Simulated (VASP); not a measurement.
# SiO2 (P1) in VASP: further runs

The runs below take SiO2 through single point, with r2SCAN.

All numbers are computed with VASP 6.6.1; they aren't measurements. Logs are shortened: lines on timing, memory, paths and dates and some standing lists are left out, and cuts for length are marked.

### Step 1. The cell of the first run

The typed cell holds 6 atoms: a = 5.060 Å, b = 5.060 Å, c = 5.060 Å, α = 121.51°, β = 121.51°, γ = 87.41°.

### Step 2. Single point, r2SCAN

File POSCAR:

```
SiO2
1.0
   -2.4719631827      2.4719631827      3.6578426547
    2.4719631827     -2.4719631827      3.6578426547
    2.4719631827      2.4719631827     -3.6578426547
Si O
2 4
Direct
    0.0007265984      0.0006256665     -0.0030661864
    0.7474163209      0.2486805353      0.4996730973
    0.9647090555      0.6238055154      0.8488192764
    0.3729443525      0.2332930007      0.3553572343
    0.7845782734      0.1250832164      0.1586789410
    0.8810280087      0.0190358015      0.6431005976
```

File INCAR.step1:

```
PREC = Accurate
ENCUT = 520
ISMEAR = -1
SIGMA = 0.02
LREAL = False
LASPH = True
NELM = 80
NBANDS = 25
GGA = PE
ALGO = Normal
EDIFF = 1E-4
LWAVE = True
LCHARG = False
```

File INCAR.step2:

```
PREC = Accurate
ENCUT = 520
EDIFF = 1E-6
ISMEAR = -1
SIGMA = 0.02
LREAL = False
LASPH = True
NELM = 80
ALGO = Normal
ISIF = 2
LWAVE = False
LCHARG = False
METAGGA = R2SCAN
LMIXTAU = True
NBANDS = 25
ISTART = 1
```

File KPOINTS:

```
Automatic mesh
0
Gamma
  4 4 4
```

Potentials or basis: VASP PAW PBE potentials, release 64 (Si, O).

Run with:

```sh
$ cat potpaw_PBE.64/Si/POTCAR potpaw_PBE.64/O/POTCAR > POTCAR
$ cp INCAR.step1 INCAR
$ mpirun -np 1 vasp_std > vasp.out
$ cp INCAR.step2 INCAR
$ mpirun -np 1 vasp_std > vasp.out
```

OUTCAR:

```text
PREC = Accurate
   ENCUT = 520
   EDIFF = 1E-6
   ISMEAR = -1
   LREAL = False
   LASPH = True
   NELM = 80
   ISIF = 2
   METAGGA = R2SCAN
   ISTART = 1

 ion  position               nearest neighbor table
   1  0.001  0.001  0.997-   5 1.61   6 1.62   4 1.62   3 1.62   2 3.05   2 3.06   2 3.08   2 3.10

   2  0.747  0.249  0.500-   3 1.61   5 1.61   6 1.62   4 1.62   1 3.05   1 3.06   1 3.08   1 3.10

   3  0.965  0.624  0.849-   2 1.61   1 1.62
   4  0.373  0.233  0.355-   1 1.62   2 1.62
   5  0.785  0.125  0.159-   1 1.61   2 1.61
   6  0.881  0.019  0.643-   1 1.62   2 1.62

  LATTYP: Found a body centered tetragonal cell.
 ALAT       =     4.9439263654
 C/A-ratio  =     1.4797318505

  Lattice vectors:

 A1 = (  -2.4719631827,   2.4719631827,   3.6578426547)
 A2 = (   2.4719631827,  -2.4719631827,   3.6578426547)
 A3 = (   2.4719631827,   2.4719631827,  -3.6578426547)

Analysis of symmetry for initial positions (statically):
=====================================================================
 Subroutine PRICEL returns:
 Original cell was already a primitive cell.

 Routine SETGRP: Setting up the symmetry group for a
 body centered tetragonal supercell.

 Subroutine GETGRP returns: Found  1 space group operations
 (whereof  1 operations were pure point group operations)
 out of a pool of 16 trial point group operations.

The static configuration has the point symmetry C_1 .

Analysis of symmetry for dynamics (positions and initial velocities):
=====================================================================
 Subroutine PRICEL returns:
 Original cell was already a primitive cell.

 Routine SETGRP: Setting up the symmetry group for a
 body centered tetragonal supercell.

 Subroutine GETGRP returns: Found  1 space group operations
 (whereof  1 operations were pure point group operations)
 out of a pool of 16 trial point group operations.

The dynamic configuration has the point symmetry C_1 .

 Subroutine INISYM returns: Found  1 space group operations
 (whereof  1 operations are pure point group operations),
 and found     1 'primitive' translations

----------------------------------------------------------------------------------------

                                     Primitive cell

[... 97 lines left out ...]
   NELM   =     80;   NELMIN=  2; NELMDL=  0     # of ELM steps
   EDIFF  = 0.1E-05   stopping-criterion for ELM
   LREAL  =      F    real-space projection
   EDIFFG = 0.1E-04   stopping-criterion for IOM
   NSW    =      0    number of steps for IOM
   IBRION =     -1    ionic relax: 0-MD 1-quasi-New 2-CG
   NFREE  =      0    steps in history (QN), initial steepest desc. (CG)
   ISIF   =      2    stress and relaxation
   ISYM   =      2    0-nonsym 1-usesym 2-fastsym
   POTIM  = 0.5000    time-step for ionic-motion
   TEBEG  =    0.0;   TEEND  =   0.0 temperature during run
   PSTRESS=    0.0 pullay stress
   NELECT =      32.0000    total number of electrons
   NUPDOWN=      -1.0000    fix difference up-down
   EMIN   =  10.00;   EMAX   =-10.00  energy-range for DOS
   EFERMI =   0.00;   METHOD = LEGACY
   ISMEAR =    -1;   SIGMA  =   0.02  broadening in eV -4-tet -1-fermi 0-gaus
   EFERMI_NEDOS =   21; number of points for ismear=-14 and -15
   IALGO  =     38    algorithm
   IMIX   =      4    mixing-type and parameters
     AMIX     =   0.40;   BMIX     =  1.00
     AMIX_MAG =   1.60;   BMIX_MAG =  1.00
  volume/ion in A,a.u.               =      14.90       100.56
  Fermi-wavevector in a.u.,A,eV,Ry     =   1.162345  2.196514 18.382104  1.351047
  Thomas-Fermi vector in A             =   2.298907
   LORBIT       =      0    0 simple, 1 ext, 2 COOP (PROOUT), +10 PAW based schemes
   METAGGA = R2SCAN    functional components
   LHFCALC =     F    Hartree Fock is set to
   AEXX    =    0.0000 exact exchange contribution
   IVDW    =     0    specifies the selected vdW correction
   LEPSILON=     F    determine dielectric tensor
   LRPA    =     F    only Hartree local field effects (RPA)
 non-spin polarized calculation
  energy-cutoff  :      520.00
  volume of cell :       89.41
 maximum number of plane-waves:      2429
 NGX is ok and might be reduce to    40
   NGX = 19   NGY = 19   NGZ = 19

 number of electron      32.0000000 magnetization

 Free energy of the ion-electron system (eV)
  ---------------------------------------------------
  ext. energy  EPLUGINS =         0.00000000
  ---------------------------------------------------
  free energy    TOTEN  =       -59.53455291 eV

  energy without entropy =      -59.53455291  energy(sigma->0) =      -59.53455291

 E-fermi :  -0.4150     XC(G=0):  -8.6303

 val. band max:       -0.8331808227   @ k =   0.0000   0.0000   0.0000
 cond. band min:       5.6455379881   @ k =   0.0000   0.0000   0.0000
 fundamental gap:      6.4787188108
 Fermi energy:        -0.4150055307

 k-point     1 :       0.0000    0.0000    0.0000
  band No.  band energies     occupation
      1     -21.0248      2.00000
      2     -19.0567      2.00000
      3     -18.9331      2.00000
      4     -18.9071      2.00000
      5     -10.0954      2.00000
      6      -6.4272      2.00000
[... 661 lines left out ...]
     24      11.9493      0.00000
     25      13.0933      0.00000

 [... further k-points ...]

------------------------ aborting loop because EDIFF is reached ----------------------------------------

  FORCE on cell =-STRESS in cart. coord.  units (eV):
  Direction    XX          YY          ZZ          XY          YZ          ZX
  --------------------------------------------------------------------------------------
  -------------------------------------------------------------------------------------
  Total       -0.7535484     -0.2997491     -0.3956214      0.2180568      0.2285665      0.1528909
  in kB      -13.5036991     -5.3715484     -7.0895930      3.9076100      4.0959462      2.7398278
  external PRESSURE =      -8.6549468 kB  Pullay stress =       0.0000000 kB

 VOLUME and BASIS-vectors are now :
 -----------------------------------------------------------------------------
  energy-cutoff  :      520.00
  volume of cell :       89.41
      direct lattice vectors                 reciprocal lattice vectors
    -2.471963183  2.471963183  3.657842655     0.000000000  0.202268385  0.136692594
     2.471963183 -2.471963183  3.657842655     0.202268385  0.000000000  0.136692594
     2.471963183  2.471963183 -3.657842655     0.202268385  0.202268385  0.000000000

 POSITION                                       TOTAL-FORCE (eV/Angst)
 -----------------------------------------------------------------------------------
      2.46413      2.46463     -3.64168         0.013839      0.174454     -0.433737
      0.00232      2.46803      1.81584        -0.152819     -0.051494      0.171748
      1.25555      2.94095      2.70569         0.160726      0.188400      0.412384
      0.53322      1.22364      0.91768        -0.619056      0.267438      0.102513
     -1.23800      2.02250      2.74698         0.165488     -0.502138     -0.003257
     -0.54109      3.72053      0.93993         0.431822     -0.076661     -0.249650
 -----------------------------------------------------------------------------------
    total drift:                                0.000413      0.000322      0.000236

  FREE ENERGIE OF THE ION-ELECTRON SYSTEM (eV)
  ---------------------------------------------------
  free  energy   TOTEN  =       -59.5345529117 eV

  energy  without entropy=      -59.5345529117  energy(sigma->0) =      -59.53455291
```

OUTCAR.step1:

```text
PREC = Accurate
   ENCUT = 520
   ISMEAR = -1
   LREAL = False
   LASPH = True
   NELM = 80
[... 910 lines left out ...]
      0.53322      1.22364      0.91768        -0.306166      0.258358      0.104257
     -1.23800      2.02250      2.74698         0.160946     -0.711034     -0.005100
     -0.54109      3.72053      0.93993         0.125613     -0.069401     -0.218719
 -----------------------------------------------------------------------------------
    total drift:                               -0.000093      0.000660     -0.000339

  FREE ENERGIE OF THE ION-ELECTRON SYSTEM (eV)
  ---------------------------------------------------
  free  energy   TOTEN  =       -47.4136956296 eV

  energy  without entropy=      -47.4136956296  energy(sigma->0) =      -47.41369563
```

It took 3.7 min on 1 thread of AMD EPYC 9R45 (Zen 5), shared host; peak memory 0.24 GiB.

Results:

| Property | Result |
| --- | --- |
| Free energy | -59.5346 eV |
| Pressure | -0.9 GPa |
| Largest force | 0.682 eV/Å |
| Band gap on the k mesh | 6.48 eV |

Forces in eV/Å, atoms in the order of the input:
```
Si   0.014  0.174 -0.434
Si  -0.153 -0.051  0.172
O    0.161  0.188  0.412
O   -0.619  0.267  0.103
O    0.165 -0.502 -0.003
O    0.432 -0.077 -0.250
```

Stress tensor (GPa, compression positive):
```
-1.35  0.39  0.27
 0.39 -0.54  0.41
 0.27  0.41 -0.71
```

Levels at points of the mesh, in eV from the valence-band top:
| k point | band 14 | band 15 | band 16 | band 17 | band 18 | band 19 |
| --- | --- | --- | --- | --- | --- | --- |
| (0.00, 0.00, 0.00) | -0.76 | -0.04 | 0.00 | 6.48 | 9.63 | 11.59 |
| (0.50, 0.00, 0.00) | -0.73 | -0.50 | -0.18 | 9.03 | 9.45 | 10.57 |
| (0.00, 0.50, 0.00) | -0.88 | -0.48 | -0.18 | 8.88 | 9.59 | 10.52 |
| (0.00, 0.50, 0.50) | -0.76 | -0.48 | -0.11 | 9.04 | 9.52 | 10.52 |
| (0.50, 0.00, 0.50) | -0.93 | -0.50 | -0.20 | 8.85 | 9.70 | 10.41 |
| (0.50, 0.50, 0.00) | -0.95 | -0.42 | -0.29 | 9.81 | 9.85 | 11.02 |
| (0.00, 0.00, 0.50) | -0.98 | -0.39 | -0.30 | 9.77 | 9.82 | 10.87 |
| (0.50, 0.50, 0.50) | -1.38 | -0.46 | -0.20 | 9.41 | 9.71 | 10.59 |

Caveat: the PAW data sets were made with another functional, which shifts forces and pressure a little.

### Step 3. Single point, r2SCAN

File POSCAR:

```
SiO2
1.0
   -2.4719631827      2.4719631827      3.6578426547
    2.4719631827     -2.4719631827      3.6578426547
    2.4719631827      2.4719631827     -3.6578426547
Si O
2 4
Direct
   -0.0003730004     -0.0005989342      0.0003679262
    0.7504526187      0.2495820925      0.4996520614
    0.9704585802      0.6267793110      0.8544421352
    0.3764079994      0.2203451977      0.3449944182
    0.7756839272      0.1310968592      0.1513770523
    0.8773095622      0.0235636348      0.6491510518
```

File INCAR.step1:

```
PREC = Accurate ; ENCUT = 520
ISMEAR = -1 ; SIGMA = 0.02
LREAL = F ; LASPH = T
NELM = 80 ; NBANDS = 25
GGA = PE ; ALGO = Normal
EDIFF = 1E-4 ; LWAVE = T
LCHARG = F
```

File INCAR.step2:

```
PREC = Accurate ; ENCUT = 520
EDIFF = 1E-6 ; ISMEAR = -1
SIGMA = 0.02 ; LREAL = F
LASPH = T ; NELM = 80
ALGO = Normal ; ISIF = 2
LWAVE = F ; LCHARG = F
METAGGA = R2SCAN ; LMIXTAU = T
NBANDS = 25 ; ISTART = 1
```

File KPOINTS:

```
regular mesh
0
Gamma
  4 4 4
```

Potentials or basis: VASP PAW PBE potentials, release 64 (Si, O).

Run with:

```sh
$ cat potpaw_PBE.64/Si/POTCAR potpaw_PBE.64/O/POTCAR > POTCAR
$ cp INCAR.step1 INCAR
$ mpirun -np 1 vasp_std > vasp.out
$ cp INCAR.step2 INCAR
$ mpirun -np 1 vasp_std > vasp.out
```

Wall time 4.1 min (1 thread of AMD EPYC 9R45 (Zen 5), shared host); peak memory 0.24 GiB.

The run converged. Its results:

```yaml
Free_energy: -59.5804 eV
Pressure: -0.3 GPa
Largest_force: 0.424 eV/Å
Band_gap_on_the_k_mesh: 6.54 eV
```

Forces in eV/Å, atoms in the order of the input:
```
Si   0.136 -0.202  0.271
Si   0.063  0.300  0.068
O   -0.377 -0.004 -0.194
O    0.141 -0.233 -0.264
O   -0.078  0.179  0.110
O    0.115 -0.039  0.009
```

Stress tensor (GPa, compression positive):
```
-0.19 -0.41  0.00
-0.41 -0.44  0.81
 0.00  0.81 -0.19
```

Levels at points of the mesh, in eV from the valence-band top:
```csv
k point,band 13,band 14,band 15,band 16,band 17,band 18,band 19,band 20
"(0.00, 0.00, 0.00)",-1.56,-0.74,-0.01,0.00,6.54,9.68,11.69,11.74
"(0.50, 0.00, 0.00)",-1.53,-0.80,-0.47,-0.23,9.01,9.60,10.54,11.23
"(0.00, 0.50, 0.00)",-1.51,-0.79,-0.49,-0.16,9.05,9.61,10.50,11.14
"(0.00, 0.50, 0.50)",-1.46,-0.82,-0.50,-0.10,9.05,9.62,10.47,11.10
"(0.50, 0.00, 0.50)",-1.50,-0.77,-0.49,-0.14,9.07,9.57,10.53,11.13
"(0.50, 0.50, 0.00)",-0.99,-0.98,-0.36,-0.32,9.81,9.91,11.12,11.23
"(0.00, 0.00, 0.50)",-0.99,-0.97,-0.36,-0.33,9.85,9.90,11.18,11.21
"(0.50, 0.50, 0.50)",-1.53,-1.48,-0.35,-0.29,9.59,9.65,11.00,11.12
```

Caveat: the PAW data sets were made with another functional, which shifts forces and pressure a little.

### Step 4. Single point, r2SCAN

File POSCAR:

```
SiO2
1.0
   -2.4719631827      2.4719631827      3.6578426547
    2.4719631827     -2.4719631827      3.6578426547
    2.4719631827      2.4719631827     -3.6578426547
Si O
2 4
Direct
   -0.0027079629     -0.0005999218      0.0001840642
    0.7547941409      0.2500952810      0.5011187095
    0.9750853109      0.6248513325      0.8537014284
    0.3755547659      0.2080484280      0.3371532820
    0.7742578791      0.1372692253      0.1502237180
    0.8714400522      0.0307173770      0.6566353865
```

File INCAR.step1:

```
ALGO = Normal
EDIFF = 1E-4
ENCUT = 520
GGA = PE
ISMEAR = -1
LASPH = T
LCHARG = F
LREAL = F
LWAVE = T
NBANDS = 25
NELM = 100
PREC = Accurate
SIGMA = 0.02
```

File INCAR.step2:

```
ALGO = Normal
EDIFF = 1E-6
ENCUT = 520
ISIF = 2
ISMEAR = -1
ISTART = 1
LASPH = T
LCHARG = F
LMIXTAU = T
LREAL = F
LWAVE = F
METAGGA = R2SCAN
NBANDS = 25
NELM = 100
PREC = Accurate
SIGMA = 0.02
```

File KPOINTS:

```
k-points
0
Gamma
  4 4 4
```

Run with:

```sh
$ cat potpaw_PBE.64/Si/POTCAR potpaw_PBE.64/O/POTCAR > POTCAR
$ cp INCAR.step1 INCAR
$ mpirun -np 1 vasp_std > vasp.out
$ cp INCAR.step2 INCAR
$ mpirun -np 1 vasp_std > vasp.out
```

Wall time 3.6 min (1 thread of AMD EPYC 9R45 (Zen 5), shared host); peak memory 0.24 GiB.

It converged, with:

```yaml
Free_energy: -59.5375 eV
Pressure: 0.9 GPa
Largest_force: 0.634 eV/Å
Band_gap_on_the_k_mesh: 6.49 eV
```

Forces on the atoms (eV/Å):
```
Si  -0.159  0.225  0.136
Si   0.253 -0.492 -0.309
O    0.154 -0.284 -0.039
O    0.442  0.033  0.134
O   -0.160  0.480 -0.124
O   -0.530  0.038  0.202
```

Stress tensor (GPa, compression positive):
```
 1.08  0.35 -0.17
 0.35  0.71 -0.14
-0.17 -0.14  0.91
```

Levels at points of the mesh, in eV from the valence-band top:
```csv
k point,band 13,band 14,band 15,band 16,band 17,band 18,band 19,band 20
"(0.00, 0.00, 0.00)",-1.62,-0.73,-0.04,0.00,6.49,9.68,11.52,11.67
"(0.50, 0.00, 0.00)",-1.50,-0.93,-0.59,-0.28,8.87,9.58,10.44,11.28
"(0.00, 0.50, 0.00)",-1.52,-0.81,-0.55,-0.16,9.04,9.49,10.46,11.05
"(0.00, 0.50, 0.50)",-1.62,-0.93,-0.50,-0.09,8.95,9.60,10.42,11.11
"(0.50, 0.00, 0.50)",-1.57,-0.74,-0.53,-0.12,9.12,9.39,10.53,11.08
"(0.50, 0.50, 0.00)",-1.10,-0.98,-0.49,-0.29,9.73,9.88,11.12,11.32
"(0.00, 0.00, 0.50)",-1.07,-1.03,-0.43,-0.33,9.74,9.81,10.96,11.46
"(0.50, 0.50, 0.50)",-1.67,-1.40,-0.49,-0.24,9.40,9.70,10.72,11.52
```

Caveat: the PAW data sets were made with another functional, which shifts forces and pressure a little.

### Step 5. Summary

| cell | gap on the mesh (eV) | pressure (GPa) | largest force (eV/Å) |
| --- | --- | --- | --- |
| as given, atomic positions A | 6.48 | -0.9 | 0.68 |
| as given, atomic positions B | 6.54 | -0.3 | 0.42 |
| as given, atomic positions C | 6.49 | 0.9 | 0.63 |

Alike in all rows: task single point; level r2SCAN; potentials or basis VASP PAW PBE potentials, release 64 (Si, O); no spin polarisation; k mesh 4 × 4 × 4; cutoff (eV) 520; smearing fermi-dirac 0.02 eV.

Caveats: the PAW data sets were made with another functional, which shifts forces and pressure a little.

Absolute energies hang on the potentials; compare differences alone.
